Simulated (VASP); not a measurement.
A run of VASP 6.6.1 is set up as follows.

File INCAR:

```
SYSTEM = Ir
ALGO = Normal ; EDIFF = 1E-8
ENCUT = 600 ; GGA = CA
IBRION = 6 ; ISIF = 3
ISMEAR = -1 ; LASPH = .True.
LCHARG = .False. ; LREAL = .False.
LWAVE = .False. ; NBANDS = 10
NELM = 80 ; NFREE = 2
NSW = 1 ; POTIM = 0.015
PREC = Accurate ; SIGMA = 0.1
```

KPOINTS

```
k-points
0
Gamma
  24 24 24
  0 0 0
```

The input POSCAR:

```
Ir
1.0
    0.0000000000      1.9043802471      1.9043802471
    1.9043802471      0.0000000000      1.9043802471
    1.9043802471      1.9043802471      0.0000000000
Ir
1
Direct
    0.0000000000      0.0000000000      0.0000000000
```

Potentials or basis: VASP PAW LDA potentials, release 64 (Ir).

The run is started by

```sh
$ cat potpaw_LDA.64/Ir/POTCAR > POTCAR
$ mpirun -np 1 vasp_std > vasp.out
```

(1) What does it give for the elastic constants C11, C12, C44?

(2) What does it give for the Voigt bulk modulus?

## Answers

(1) 688, 288, 295 GPa.

(2) 422 GPa.

On the elastic constants: the cell is under a pressure of 3.7 GPa, the mean of the first three numbers on the first "in kB" line of OUTCAR. By convention, VASP's IBRION = 6 tables give the curvature of the energy in logarithmic strain, while the moduli and stability follow from the slopes of stress against strain. In a stressed cell the two differ by the pressure in the nine constants of the upper-left block (C11, C12, …, C33). So 3.7 GPa was added to those nine, and the others, such as C44, are unchanged. That makes C11 688 GPa in place of 685, and the Voigt bulk modulus 422 GPa in place of 418.

Caveat: the cell is under stress, which shifts elastic constants.

Cost: the LDA elastic-constant run behind this took 19 min of wall time on one MPI rank of Intel Xeon Platinum 8559C (Emerald Rapids). The host was shared with other jobs, which can slow a run.
